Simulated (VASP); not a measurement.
Input of a VASP 6.6.1 run:

File POSCAR:

```
Si3N4
1.0
    7.6140000000      0.0000000000      0.0000000000
   -3.8070000000      6.5939174244      0.0000000000
    0.0000000000      0.0000000000      2.9123000000
Si N
6 8
Direct
    0.1739651381      0.7678529185      0.2500000000
    0.4061122196      0.1739651381      0.7500000000
    0.2321470815      0.4061122196      0.2500000000
    0.8260348619      0.2321470815      0.7500000000
    0.5938877804      0.8260348619      0.2500000000
    0.7678529185      0.5938877804      0.7500000000
    0.3333333333      0.6666666667      0.2500000000
    0.6666666667      0.3333333333      0.7500000000
    0.3297582734      0.0299120080      0.2500000000
    0.2998462654      0.3297582734      0.7500000000
    0.9700879920      0.2998462654      0.2500000000
    0.6702417266      0.9700879920      0.7500000000
    0.7001537346      0.6702417266      0.2500000000
    0.0299120080      0.7001537346      0.7500000000
```

File INCAR.step1:

```
ALGO = Normal
EDIFF = 1E-4
ENCUT = 520
GGA = PE
ISMEAR = -1
LASPH = T
LCHARG = F
LREAL = F
LWAVE = T
NBANDS = 45
NELM = 60
PREC = Accurate
SIGMA = 0.02
```

File INCAR.step2:

```
ALGO = Normal
EDIFF = 1E-8
ENCUT = 520
ISIF = 2
ISMEAR = -1
ISTART = 1
LASPH = T
LCHARG = F
LEFG = T
LMIXTAU = T
LREAL = F
LWAVE = F
METAGGA = R2SCAN
NBANDS = 45
NELM = 60
PREC = Accurate
SIGMA = 0.02
```

KPOINTS

```
k-points
0
Gamma
  4 4 9
```

Potentials or basis: VASP PAW PBE potentials, release 64 (Si, N).

Run with:

```console
$ cat potpaw_PBE.64/Si/POTCAR potpaw_PBE.64/N/POTCAR > POTCAR
$ cp INCAR.step1 INCAR
$ mpirun -np 1 vasp_std > vasp.out
$ cp INCAR.step2 INCAR
$ mpirun -np 1 vasp_std > vasp.out
```

Task: Estimate the band gap on the k mesh.

Result: 4.98 eV (least direct gap 5.16 eV).

Task: Estimate the pressure.

Result: -1.5 GPa.

Electric field gradients, principal values (V/Å²):
| atom | least | middle | greatest (by size) |
| --- | --- | --- | --- |
| 1 Si | -4.005 | -5.664 | 9.669 |
| 2 Si | -4.005 | -5.664 | 9.669 |
| 3 Si | -4.005 | -5.664 | 9.669 |
| 4 Si | -4.005 | -5.664 | 9.669 |
| 5 Si | -4.005 | -5.664 | 9.669 |
| 6 Si | -4.005 | -5.664 | 9.669 |
| 7 N | 23.412 | 23.413 | -46.826 |
| 8 N | 23.412 | 23.413 | -46.826 |
| 9 N | 20.752 | 25.910 | -46.662 |
| 10 N | 20.753 | 25.910 | -46.662 |
| 11 N | 20.752 | 25.910 | -46.662 |
| 12 N | 20.752 | 25.910 | -46.662 |
| 13 N | 20.753 | 25.910 | -46.662 |
| 14 N | 20.752 | 25.910 | -46.662 |

Caveat: without QUAD_EFG the Cq values of the log hold for a quadrupole moment of 1 mb, not for the nuclei; the PAW data sets were made with another functional, which shifts forces and pressure a little. A k mesh can miss the band edges.

The VASP run behind this (14 atoms in its input) took 7.1 min of wall time on one MPI rank of AMD EPYC 9R45 (Zen 5). The host was shared, so the time is rough.
